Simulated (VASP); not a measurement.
# LiCd16Se16 (a cell with a defect) in VASP: a series of runs

LiCd16Se16 (a cell with a defect) is run at these levels: PBE; tasks: single point.

Everything below comes from runs of VASP 6.6.1. Logs are shortened: lines on timing, memory, paths and dates and some standing lists are left out, and cuts for length are marked.

## 1. The cell of the first run

The cell holds a defect, 33 atoms: a = 8.680 Å, b = 8.680 Å, c = 14.156 Å, α = 90.00°, β = 90.00°, γ = 120.00°.

## 2. Single point, PBE

Input file INCAR:

```
ALGO = Normal ; EDIFF = 1E-6
ENCUT = 520 ; GGA = PE
ISIF = 2 ; ISMEAR = -1
LASPH = True ; LCHARG = False
LREAL = Auto ; LUSENCCL = False
LWAVE = False ; NBANDS = 168
NELECT = 290.0 ; NELM = 100
PREC = Accurate ; SIGMA = 0.01
```

Input file KPOINTS:

```
Automatic mesh
0
Gamma
  2 2 2
  0.5 0.5 0.5
```

Input file POSCAR:

```
LiCd16Se16
1.0
    8.6804733300      0.0000000000      0.0000000000
   -4.3402366600      7.5175104200      0.0000000000
    0.0000000000      0.0000000000     14.1556764200
Cd Se Li
16 16 1
Direct
    0.3441634700      0.1664245200      0.2551304600
    0.1636879300      0.3381552100      0.4987392300
    0.3335376700      0.1629459700      0.7496190700
    0.1637572800      0.3439156700      0.9948046900
    0.3396205800      0.6610227100      0.2484469500
    0.1635421600      0.8373223300      0.4993134500
    0.3371401200      0.6633875300      0.7393025200
    0.1711903100      0.8281030300      0.9933445200
    0.8293570300      0.1716665600      0.2556783400
    0.6626199300      0.3375212700      0.5043404700
    0.8353433000      0.1649914300      0.7481834400
    0.6606083800      0.3388484900      0.9958866700
    0.8334661800      0.6560101900      0.2552798000
    0.6628616900      0.8369894300      0.4987032400
    0.8374015700      0.6666639300      0.7495030100
    0.6565301500      0.8363718300      0.9950069300
    0.3328022500      0.1701348300      0.4407362500
    0.1622564600      0.3239302800      0.1867640100
    0.3253851100      0.1653013600      0.9406022600
    0.1661700400      0.3293676200      0.6873325600
    0.3316345000      0.6695929500      0.4356479600
    0.1668257800      0.8333157500      0.1866496700
    0.3340798100      0.6664753800      0.9310061700
    0.1679868800      0.8327169100      0.6881359800
    0.8303595300      0.1706700100      0.4411813200
    0.6667738200      0.3337785600      0.1854208200
    0.8303437900      0.1699562500      0.9386393500
    0.6668593800      0.3335867000      0.6924909500
    0.8308690900      0.6678767100      0.4408358100
    0.6771151500      0.8389525800      0.1869335100
    0.8344300200      0.6743652300      0.9405030600
    0.6714061500      0.8344752800      0.6873135200
    0.0064846500     -0.0058096000      0.1142154100
```

Potentials or basis: VASP PAW PBE potentials, release 64 (Cd, Se, Li_sv).

Launch:

```console
> cat potpaw_PBE.64/Cd/POTCAR potpaw_PBE.64/Se/POTCAR potpaw_PBE.64/Li_sv/POTCAR > POTCAR
> mpirun -np 1 vasp_std > vasp.out
```

OUTCAR:

```text
EDIFF = 1E-6
   ENCUT = 520
   GGA = PE
   ISIF = 2
   ISMEAR = -1
   LASPH = True
   LREAL = Auto
   NELECT = 290.0
   NELM = 100
   PREC = Accurate

 ion  position               nearest neighbor table
   1  0.344  0.166  0.255-  26 2.62  17 2.63  22 2.69  18 2.73
   2  0.164  0.338  0.499-  25 2.63  21 2.65  17 2.66  20 2.67
   3  0.334  0.163  0.750-  24 2.63  28 2.63  20 2.66  19 2.70
   4  0.164  0.344  0.995-  23 2.59  27 2.63  19 2.67  18 2.72  33 3.13
   5  0.340  0.661  0.248-  21 2.65  18 2.68  30 2.68  22 2.74
   6  0.164  0.837  0.499-  29 2.63  17 2.64  24 2.67  21 2.68
   7  0.337  0.663  0.739-  20 2.62  32 2.62  24 2.65  23 2.71
   8  0.171  0.828  0.993-  23 2.59  31 2.64  19 2.65  22 2.74  33 3.02
   9  0.829  0.172  0.256-  25 2.63  26 2.64  30 2.69  18 2.69
  10  0.663  0.338  0.504-  17 2.64  29 2.64  28 2.66  25 2.67
  11  0.835  0.165  0.748-  32 2.63  20 2.63  28 2.65  27 2.70
  12  0.661  0.339  0.996-  19 2.64  31 2.64  27 2.67  26 2.68
  13  0.833  0.656  0.255-  26 2.62  29 2.63  22 2.69  30 2.73
  14  0.663  0.837  0.499-  25 2.64  21 2.65  29 2.66  32 2.67
  15  0.837  0.667  0.750-  28 2.63  24 2.63  32 2.66  31 2.71
  16  0.657  0.836  0.995-  23 2.59  27 2.63  31 2.67  30 2.72  33 3.13
  17  0.333  0.170  0.441-   1 2.63   6 2.64  10 2.64   2 2.66
  18  0.162  0.324  0.187-   5 2.68  33 2.68   9 2.69   4 2.72   1 2.73
  19  0.325  0.165  0.941-  12 2.64   8 2.65   4 2.67   3 2.70
  20  0.166  0.329  0.687-   7 2.62  11 2.63   3 2.66   2 2.67
  21  0.332  0.670  0.436-  14 2.65   2 2.65   5 2.65   6 2.68
  22  0.167  0.833  0.187-  33 2.62   1 2.69  13 2.69   8 2.74   5 2.74
  23  0.334  0.666  0.931-   4 2.59  16 2.59   8 2.59   7 2.71
  24  0.168  0.833  0.688-   3 2.63  15 2.63   7 2.65   6 2.67
  25  0.830  0.171  0.441-   9 2.63   2 2.63  14 2.64  10 2.67
  26  0.667  0.334  0.185-  13 2.62   1 2.62   9 2.64  12 2.68
  27  0.830  0.170  0.939-   4 2.63  16 2.63  12 2.67  11 2.70
  28  0.667  0.334  0.692-  15 2.63   3 2.63  11 2.65  10 2.66
  29  0.831  0.668  0.441-  13 2.63   6 2.63  10 2.64  14 2.66
  30  0.677  0.839  0.187-  33 2.68   5 2.68   9 2.69  16 2.72  13 2.73
  31  0.834  0.674  0.941-  12 2.64   8 2.64  16 2.67  15 2.71
  32  0.671  0.834  0.687-   7 2.62  11 2.63  15 2.66  14 2.67
  33  0.006  0.994  0.114-  22 2.62  30 2.68  18 2.68   8 3.02  16 3.13   4 3.13

  LATTYP: Found a hexagonal cell.
 ALAT       =     8.6804733300
 C/A-ratio  =     1.6307493707

  Lattice vectors:

 A1 = (   8.6804733300,   0.0000000000,   0.0000000000)
 A2 = (  -4.3402366600,   7.5175104200,   0.0000000000)
 A3 = (   0.0000000000,   0.0000000000,  14.1556764200)

Analysis of symmetry for initial positions (statically):
=====================================================================
 Subroutine PRICEL returns:
 Original cell was already a primitive cell.

 Routine SETGRP: Setting up the symmetry group for a
 hexagonal supercell.

 Subroutine GETGRP returns: Found  1 space group operations
 (whereof  1 operations were pure point group operations)
 out of a pool of 24 trial point group operations.

The static configuration has the point symmetry C_1 .

Analysis of symmetry for dynamics (positions and initial velocities):
=====================================================================
 Subroutine PRICEL returns:
 Original cell was already a primitive cell.

 Routine SETGRP: Setting up the symmetry group for a
 hexagonal supercell.

 Subroutine GETGRP returns: Found  1 space group operations
 (whereof  1 operations were pure point group operations)
 out of a pool of 24 trial point group operations.

The dynamic configuration has the point symmetry C_1 .

 Subroutine INISYM returns: Found  1 space group operations
 (whereof  1 operations are pure point group operations),
 and found     1 'primitive' translations

----------------------------------------------------------------------------------------

                                     Primitive cell

  volume of cell :     923.7364

  direct lattice vectors                    reciprocal lattice vectors
     8.680473330  0.000000000  0.000000000     0.115201091  0.066511381 -0.000000000
    -4.340236660  7.517510420  0.000000000     0.000000000  0.133022762  0.000000000
     0.000000000  0.000000000 14.155676420     0.000000000 -0.000000000  0.070643039

  length of vectors
     8.680473330  8.680473327 14.155676420     0.133022762  0.133022762  0.070643039

  position of ions in fractional coordinates (direct lattice)
     0.344163470  0.166424520  0.255130460
     0.163687930  0.338155210  0.498739230
     0.333537670  0.162945970  0.749619070
     0.163757280  0.343915670  0.994804690
[... 78 lines left out ...]
     0.000000000  0.066511381  0.000000000     0.000000000  0.500000000  0.000000000
     0.000000000 -0.000000000  0.035321519     0.000000000  0.000000000  0.500000000

  Length of vectors
     0.066511381  0.066511381  0.035321519

  Shift w.r.t. Gamma in fractional coordinates (k-lattice)
     0.500000000  0.500000000  0.500000000

 Subroutine IBZKPT returns following result:
 ===========================================

 Found     12 irreducible k-points:

 Following reciprocal coordinates:
            Coordinates               Weight
  0.250000  0.250000  0.250000      2.000000
 -0.250000  0.500000  0.250000      2.000000
  0.500000  0.250000  0.250000      2.000000
 -0.250000 -0.250000  0.250000      2.000000
  0.250000  0.500000  0.250000      2.000000
  0.500000 -0.250000  0.250000      2.000000
 -0.250000  0.250000  0.250000      2.000000
 -0.250000  0.000000  0.250000      2.000000
  0.000000 -0.250000  0.250000      2.000000
  0.250000 -0.250000  0.250000      2.000000
  0.250000  0.000000  0.250000      2.000000
  0.000000  0.250000  0.250000      2.000000
   k-points           NKPTS =     12   k-points in BZ     NKDIM =     12   number of bands    NBANDS=    168
   number of dos      NEDOS =    301   number of ions     NIONS =     33
   total plane-waves  NPLWV = 529200
   dimension x,y,z NGX =    70 NGY =   70 NGZ =  108
   dimension x,y,z NGXF=   140 NGYF=  140 NGZF=  216
   ions per type =              16  16   1
   NGX,Y,Z   is equivalent  to a cutoff of  13.41, 13.41, 12.68 a.u.
   NGXF,Y,Z  is equivalent  to a cutoff of  26.81, 26.81, 25.37 a.u.
 SYSTEM =  unknown system
   PREC   = accura    normal or accurate (medium, high low for compatibility)
   ISTART =      0    job   : 0-new  1-cont  2-samecut
   ICHARG =      2    charge: 1-file 2-atom 10-const
   ISPIN  =      1    spin polarized calculation?
   LNONCOLLINEAR =      F non collinear calculations
   LSORBIT =      F    spin-orbit coupling
   LASPH  =      T    aspherical Exc in radial PAW
   ENCUT  =  520.0 eV  38.22 Ry    6.18 a.u.  16.14 16.14 26.32*2*pi/ulx,y,z
   NELM   =    100;   NELMIN=  2; NELMDL= -5     # of ELM steps
   EDIFF  = 0.1E-05   stopping-criterion for ELM
   LREAL  =      T    real-space projection
   EDIFFG = 0.1E-04   stopping-criterion for IOM
   NSW    =      0    number of steps for IOM
   IBRION =     -1    ionic relax: 0-MD 1-quasi-New 2-CG
   NFREE  =      0    steps in history (QN), initial steepest desc. (CG)
   ISIF   =      2    stress and relaxation
   ISYM   =      2    0-nonsym 1-usesym 2-fastsym
   POTIM  = 0.5000    time-step for ionic-motion
   TEBEG  =    0.0;   TEEND  =   0.0 temperature during run
   PSTRESS=    0.0 pullay stress
   NELECT =     290.0000    total number of electrons
   NUPDOWN=      -1.0000    fix difference up-down
   EMIN   =  10.00;   EMAX   =-10.00  energy-range for DOS
   EFERMI =   0.00;   METHOD = LEGACY
   ISMEAR =    -1;   SIGMA  =   0.01  broadening in eV -4-tet -1-fermi 0-gaus
   EFERMI_NEDOS =   21; number of points for ismear=-14 and -15
   IALGO  =     38    algorithm
   IMIX   =      4    mixing-type and parameters
     AMIX     =   0.40;   BMIX     =  1.00
     AMIX_MAG =   1.60;   BMIX_MAG =  1.00
  volume/ion in A,a.u.               =      27.99       188.90
  Fermi-wavevector in a.u.,A,eV,Ry     =   1.112649  2.102602 16.843843  1.237988
  Thomas-Fermi vector in A             =   2.249225
   LORBIT       =      0    0 simple, 1 ext, 2 COOP (PROOUT), +10 PAW based schemes
   GGA     = PE    functional components
   LHFCALC =     F    Hartree Fock is set to
   AEXX    =    0.0000 exact exchange contribution
   IVDW    =     0    specifies the selected vdW correction
   LEPSILON=     F    determine dielectric tensor
   LRPA    =     F    only Hartree local field effects (RPA)
 non-spin polarized calculation
  energy-cutoff  :      520.00
  volume of cell :      923.74
 maximum number of plane-waves:     24890
 NGX is ok and might be reduce to    70

 number of electron     290.0000017 magnetization

 Free energy of the ion-electron system (eV)
  ---------------------------------------------------
  ext. energy  EPLUGINS =         0.00000000
  ---------------------------------------------------
  free energy    TOTEN  =       -92.40014821 eV

  energy without entropy =      -92.40014821  energy(sigma->0) =      -92.40014821

 E-fermi :   1.0024     XC(G=0):  -8.7947

 val. band max:        0.7036424167   @ k =   0.0000  -0.2500   0.2500
 cond. band min:       2.5252298202   @ k =  -0.2500   0.2500   0.2500
 fundamental gap:      1.8215874035
 Fermi energy:         1.0023693926

 k-point     1 :       0.2500    0.2500    0.2500
  band No.  band energies     occupation
      1     -45.4576      2.00000
      2     -11.5833      2.00000
      3     -11.5029      2.00000
      4     -11.4423      2.00000
      5     -11.4258      2.00000
      6     -11.3713      2.00000
[... 1909 lines left out ...]
    156       4.2167      0.00000
    157       4.3027      0.00000
 [bands above 157 left out]

------------------------ aborting loop because EDIFF is reached ----------------------------------------

  FORCE on cell =-STRESS in cart. coord.  units (eV):
  Direction    XX          YY          ZZ          XY          YZ          ZX
  --------------------------------------------------------------------------------------
  -------------------------------------------------------------------------------------
  Total        5.0610465      6.0993202      3.1565592      0.8958150      0.0396079      0.1053718
  in kB        8.7781468     10.5789835      5.4749032      1.5537489      0.0686981      0.1827623
  external PRESSURE =       8.2773445 kB  Pullay stress =       0.0000000 kB

 VOLUME and BASIS-vectors are now :
 -----------------------------------------------------------------------------
  energy-cutoff  :      520.00
  volume of cell :      923.74
      direct lattice vectors                 reciprocal lattice vectors
     8.680473330  0.000000000  0.000000000     0.115201091  0.066511381 -0.000000000
    -4.340236660  7.517510420  0.000000000     0.000000000  0.133022762  0.000000000
     0.000000000  0.000000000 14.155676420     0.000000000 -0.000000000  0.070643039

 POSITION                                       TOTAL-FORCE (eV/Angst)
 -----------------------------------------------------------------------------------
      2.26518      1.25110      3.61154        -0.070902      0.051993      0.071499
     -0.04678      2.54209      7.05999         0.080196     -0.041608      0.071466
      2.18804      1.22495     10.61136        -0.072505      0.052294      0.083791
     -0.07118      2.58539     14.08213         0.085222     -0.050109      0.094908
      0.07907      4.96925      3.51693        -0.088454      0.056626      0.080385
     -2.21455      6.29458      7.06812         0.081166     -0.041028      0.079531
[... 25 lines left out ...]
      2.20630      6.27318      9.72939         0.055820     -0.051669     -0.074607
     -4.25873      7.47384      1.61680        -0.047226      0.029276      0.032979
 -----------------------------------------------------------------------------------
    total drift:                                0.000356     -0.014164     -0.000168

  FREE ENERGIE OF THE ION-ELECTRON SYSTEM (eV)
  ---------------------------------------------------
  free  energy   TOTEN  =       -92.4001482130 eV

  energy  without entropy=      -92.4001482130  energy(sigma->0) =      -92.40014821
```

It took 5.2 min on 1 × NVIDIA H100 80GB with 1 thread of AMD EPYC 7R13 (Zen 3), shared host; peak memory 2.5 GiB.

Results:

| Item | Value |
| --- | --- |
| Free energy | -92.4001 eV |
| Largest force | 0.143 eV/Å |

Forces in eV/Å, atoms in the order of the input:
```
Cd  -0.071  0.052  0.071
Cd   0.080 -0.042  0.071
Cd  -0.073  0.052  0.084
Cd   0.085 -0.050  0.095
Cd  -0.088  0.057  0.080
Cd   0.081 -0.041  0.080
Cd  -0.074  0.051  0.088
Cd   0.061 -0.028  0.074
Cd  -0.038  0.031  0.050
Cd   0.085 -0.037  0.072
Cd  -0.074  0.051  0.078
Cd   0.083 -0.038  0.079
Cd  -0.074  0.049  0.070
Cd   0.081 -0.036  0.072
Cd  -0.074  0.049  0.084
Cd   0.084 -0.038  0.093
Se  -0.068  0.022 -0.069
Se   0.078 -0.058 -0.076
Se  -0.063  0.023 -0.082
Se   0.066 -0.034 -0.072
Se  -0.062  0.027 -0.086
Se   0.047 -0.032 -0.081
Se  -0.046  0.026 -0.133
Se   0.047 -0.037 -0.092
Se  -0.074  0.033 -0.038
Se   0.038 -0.029 -0.092
Se  -0.070  0.034 -0.071
Se   0.048 -0.038 -0.077
Se  -0.058  0.032 -0.067
Se   0.082 -0.059 -0.082
Se  -0.051  0.032 -0.080
Se   0.056 -0.052 -0.075
Li  -0.047  0.029  0.033
```

Levels at points of the mesh, in eV from the Fermi level:
| k point | band 142 | band 143 | band 144 | band 145 | band 146 | band 147 | band 148 | band 149 |
| --- | --- | --- | --- | --- | --- | --- | --- | --- |
| (0.25, 0.25, 0.25) | -0.90 | -0.87 | -0.59 | -0.57 | 2.21 | 2.69 | 2.86 | 2.93 |

Caveat: the cell carries a net charge on a neutralising background, which shifts energy and pressure; the cell is charged against a uniform background, so pressure and absolute levels hang on convention; the cutoff is under 1.25 times the usual one of these potentials, so pressure, stress and relaxed cells hold a basis-set (Pulay) error.

## 3. Single point, PBE

Input file INCAR:

```
SYSTEM = LiCd16Se16
  PREC = Accurate
  ENCUT = 520
  EDIFF = 1E-6
  ISMEAR = -1
  SIGMA = 0.01
  LREAL = Auto
  LASPH = .TRUE.
  NELM = 80
  ALGO = Normal
  ISIF = 2
  LWAVE = .FALSE.
  LCHARG = .FALSE.
  GGA = PE
  NBANDS = 168
  NELECT = 290.0
  LUSENCCL = .FALSE.
```

KPOINTS is that of step 2.

Input file POSCAR:

```
LiCd16Se16
1.0
    8.6804733300      0.0000000000      0.0000000000
   -4.3402366600      7.5175104200      0.0000000000
    0.0000000000      0.0000000000     14.1556764200
Cd Se Li
16 16 1
Direct
    0.3388068500      0.1637702000      0.2509178600
    0.1618307200      0.3330844900      0.4981340300
    0.3362254000      0.1628116900      0.7496422400
    0.1759851000      0.3666728700      1.0042664100
    0.3370378300      0.6629355500      0.2560701000
    0.1624266200      0.8382409300      0.4983309400
    0.3378086100      0.6621605700      0.7278524100
    0.1771335500      0.8232694400      1.0043590800
    0.8367704900      0.1641772200      0.2508054000
    0.6634369100      0.3369561000      0.5006876700
    0.8344336800      0.1651875400      0.7497018200
    0.6607179800      0.3393280300      1.0038588900
    0.8368451000      0.6622363500      0.2510590500
    0.6675877500      0.8388973500      0.4980349500
    0.8373151900      0.6637679700      0.7496704900
    0.6336535800      0.8237155700      1.0046391400
    0.3332019100      0.1694936000      0.4384494500
    0.1703091300      0.3329065800      0.1894658000
    0.3250013800      0.1651069100      0.9412967600
    0.1640978700      0.3242431700      0.6876332400
    0.3322076200      0.6686917200      0.4430542200
    0.1701331000      0.8306819000      0.1904497000
    0.3309163800      0.6697881900      0.9221364100
    0.1670710700      0.8333309200      0.6878473500
    0.8310469500      0.1700919600      0.4383458200
    0.6695676900      0.3317456200      0.1894910300
    0.8332076000      0.1668645600      0.9418027400
    0.6677176500      0.3325891600      0.6911774800
    0.8313535400      0.6675845100      0.4385671200
    0.6677130800      0.8307118100      0.1897628600
    0.8357314600      0.6756534300      0.9414506500
    0.6760028500      0.8359252400      0.6875832300
   -0.0055705500      0.0060352100     -0.0144906700
```

Potentials or basis: VASP PAW PBE potentials, release 64 (Cd, Se, Li_sv).

Launch:

```console
> cat potpaw_PBE.64/Cd/POTCAR potpaw_PBE.64/Se/POTCAR potpaw_PBE.64/Li_sv/POTCAR > POTCAR
> mpirun -np 1 vasp_std > vasp.out
```

It took 3.9 min on 1 × NVIDIA H100 80GB with 1 thread of AMD EPYC 7R13 (Zen 3), shared host; peak memory 2.5 GiB.

The run converged. Its results:

| Item | Value |
| --- | --- |
| Free energy | -92.1172 eV |
| Largest force | 0.185 eV/Å |

Forces in eV/Å, atoms in the order of the input:
```
Cd  -0.077  0.052  0.067
Cd   0.083 -0.049  0.076
Cd  -0.071  0.051  0.084
Cd   0.080 -0.070  0.077
Cd  -0.065  0.047  0.082
Cd   0.069 -0.034  0.081
Cd  -0.070  0.050  0.068
Cd   0.065 -0.029  0.065
Cd  -0.061  0.043  0.057
Cd   0.081 -0.039  0.093
Cd  -0.072  0.050  0.105
Cd   0.112 -0.055  0.063
Cd  -0.077  0.049  0.066
Cd   0.091 -0.034  0.076
Cd  -0.072  0.049  0.089
Cd   0.103 -0.025  0.073
Se  -0.061  0.024 -0.068
Se   0.040 -0.053 -0.048
Se  -0.132  0.039 -0.048
Se   0.072 -0.034 -0.069
Se  -0.062  0.028 -0.076
Se   0.052 -0.037 -0.065
Se  -0.055  0.032 -0.174
Se   0.038 -0.033 -0.096
Se  -0.066  0.028 -0.082
Se   0.042 -0.035 -0.057
Se  -0.095  0.050 -0.063
Se   0.041 -0.034 -0.089
Se  -0.056  0.032 -0.069
Se   0.060 -0.020 -0.050
Se  -0.108  0.078 -0.056
Se   0.055 -0.058 -0.071
Li   0.116 -0.066 -0.041
```

Levels at points of the mesh, in eV from the Fermi level:
```csv
k point,band 143,band 144,band 145,band 146,band 147,band 148
"(0.25, 0.25, 0.25)",-0.94,-0.64,-0.64,2.13,2.64,2.73
```

Caveat: the cell carries a net charge on a neutralising background, which shifts energy and pressure; the cell is charged against a uniform background, so pressure and absolute levels hang on convention; the cutoff is under 1.25 times the usual one of these potentials, so pressure, stress and relaxed cells hold a basis-set (Pulay) error.

(Continued in part 2 of 2.)
